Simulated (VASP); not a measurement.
**RbBr: single point with PBE0**

The system is RbBr.

```xyz
2
Lattice="4.1261 0.0000 0.0000 0.0000 4.1261 0.0000 0.0000 0.0000 4.1261" Properties=species:S:1:pos:R:3 pbc="T T T"
Rb    0.0000    0.0000    0.0000
Br    2.0630    2.0630    2.0630
```

- Program: VASP 6.6.1
- Task: single point
- Functional: PBE0
- Potentials or basis: VASP PAW PBE potentials, release 64 (Rb_sv, Br)
- Cutoff: 400 eV
- k mesh: 3 × 3 × 3
- Occupations: fermi-dirac, width 0.1 eV
- Spin: no spin polarisation

- Pressure: 0.4 GPa
- Band gap on the k mesh: 6.11 eV (least direct gap 6.18 eV)

Levels at points of the mesh, in eV from the valence-band top:
```csv
k point,band 5,band 6,band 7,band 8,band 9,band 10,band 11,band 12
"(0.00, 0.00, 0.00)",-9.56,-0.06,-0.06,-0.06,6.11,7.62,7.62,12.29
```

Wall time 85 s on 1 thread of Intel Xeon 8259CL, on a shared host, peak memory 0.14 GiB.

Caveat: the k points lie up to 0.51 Å⁻¹ apart; the PAW data sets were made with another functional, which shifts forces and pressure a little; an odd mesh through Γ misses points on the zone boundary, where band edges can lie.
